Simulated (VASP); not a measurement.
Set up this calculation in VASP 6.6.1, as the native input.

- Task: single point
- Functional: PBE
- Potentials or basis: VASP PAW PBE potentials, release 64 (Si)
- Cutoff: 400 eV
- k mesh: 2 × 2 × 2
- Occupations: gaussian, width 0.02 eV
- Spin: no spin polarisation
- Dipole correction: no
- Further INCAR settings: ALGO = Normal; EDIFF = 1e-06; NBANDS = 48

The structure of Si (a cell with a defect) lies in POSCAR:

```
Si
1.0
    0.0000000000      5.4300000000      5.4300000000
    5.4300000000      0.0000000000      5.4300000000
    5.4300000000      5.4300000000      0.0000000000
Si
17
Direct
    0.0047858195     -0.0096449355      0.0064235727
    0.1209367403      0.1183091160      0.1478960405
   -0.0385313076      0.0151797422      0.5155112339
    0.1188195212      0.1203699816      0.6208381215
    0.0060255985      0.5049418048      0.0052992634
    0.1474514733      0.6196824125      0.1200803867
    0.0048347145      0.5060081952      0.4907652855
    0.1210036832      0.6475611418      0.6186749540
    0.4996937385     -0.0026322284      0.0120677716
    0.6328910681      0.1215671271      0.1266835175
    0.4976626151     -0.0016860037      0.4987372007
    0.5905659300      0.1386163904      0.6389983425
    0.5211370166      0.4951976059     -0.0044011050
    0.6341562615      0.6255343462      0.1258973297
    0.4997753223      0.5116736648      0.4977377532
    0.6329523020      0.6262727440      0.6219707182
    0.1998596685      0.2692734807      0.7695806630
```

These files were run (other wordings do the same):

INCAR

```
PREC     = Accurate       # precision mode
ENCUT    = 400            # plane-wave cutoff, eV
EDIFF    = 1E-6           # SCF threshold, eV
ISMEAR   = 0              # smearing method
SIGMA    = 0.02           # smearing width, eV
LREAL    = F              # projectors in reciprocal space
LASPH    = T              # aspherical terms in the spheres
NELM     = 120            # most SCF steps
ALGO     = Normal         # electronic algorithm
ISIF     = 2              # what is computed and relaxed
LWAVE    = F              # write WAVECAR
LCHARG   = T              # write CHGCAR
GGA      = PE             # functional
LELF     = T              # ELF
LVHAR    = T            
NBANDS   = 48             # bands
GGA_COMPAT= F
```

KPOINTS

```
Automatic mesh
0
Gamma
  2 2 2
```

Potentials or basis: VASP PAW PBE potentials, release 64 (Si).

Run with:

```console
$ cat potpaw_PBE.64/Si/POTCAR > POTCAR
$ mpirun -np 1 vasp_std > vasp.out
```

It gave:

```
Pressure               : 5.0 GPa
Largest force          : 0.288 eV/Å
Band gap on the k mesh : zero (bands 34 and 35 overlap by 0.14 eV)
```

Caveat: the k points lie up to 0.50 Å⁻¹ apart.

It took 100 s on 1 thread of Intel Xeon 8481C, on a shared host, peak memory 0.34 GiB.
